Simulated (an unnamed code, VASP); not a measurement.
**One calculation of ScAl4As, two programs**

```
Sc Al As
1.0
     3.76801    0.00000    0.00000
     0.00000    3.76801    0.00000
     0.00000    0.00000    9.99904
Sc Al As
1 4 1
Cartesian
  1.8840 1.8840 4.9995
  0.0000 0.0000 4.9995
  0.0000 0.0000 7.4972
  0.0000 0.0000 2.5018
  1.8840 1.8840 0.0000
  0.0000 0.0000 0.0000
```

Alike in both runs: functional PBE; k mesh 4 × 4 × 4; occupations gaussian, width 0.1 eV; no spin polarisation.

The unnamed code relaxed the structure, and its values are those at the end. VASP's run is a single point on that final structure, the one shown.

```csv
,VASP,unnamed code
version,VASP 6.6.1,unnamed code
potentials or method,"VASP PAW PBE potentials, release 64 (Sc_sv, Al, As)","scalar-relativistic, plane waves, PAW"
plane-wave cutoff (eV),520,420
valence electrons in the cell,28,38
```

VASP gave:

```
gap on the k mesh at the Fermi level (eV) : none
pressure (GPa)                            : 0.0
rms of the force components (eV/Å)        : 0.006
```

Question: What did the unnamed code give for the same quantities?

Answer: gap on the k mesh at the Fermi level (eV): none; pressure (GPa): -0.1; rms of the force components (eV/Å): 0.003.

A gap of «none» marks a metal or a gap that the smearing closes. With one functional, cell and mesh, what is left measures potentials, basis and numerics. VASP's potentials hold 28 valence electrons a cell and the unnamed code's 38, so a difference there can come from the potentials and not from the codes.

The k mesh is coarse, so the values compare programs but aren't converged.

Time and hardware:

|  | unnamed code | VASP |
| --- | --- | --- |
| wall time | 178 s | not given |
| run on | 1 thread | 1 core |
| processor | Intel Xeon at 2.5 GHz (Skylake/Cascade Lake) | Intel Xeon 6975P-C (Granite Rapids) |
| launch command | `dft run input.yaml --threads 1 --pin off --max-ram 2560MiB --backend cpu --events-out ev --progress --plain --runs-dir out` | `mpirun -np 1 vasp_std > vasp.out` |

Each time is that of a single run on a host shared with other jobs, which can slow it. The unnamed code's time covers its whole relaxation, of 20 steps. The unnamed code was a development build. These times show the scale of the cost.
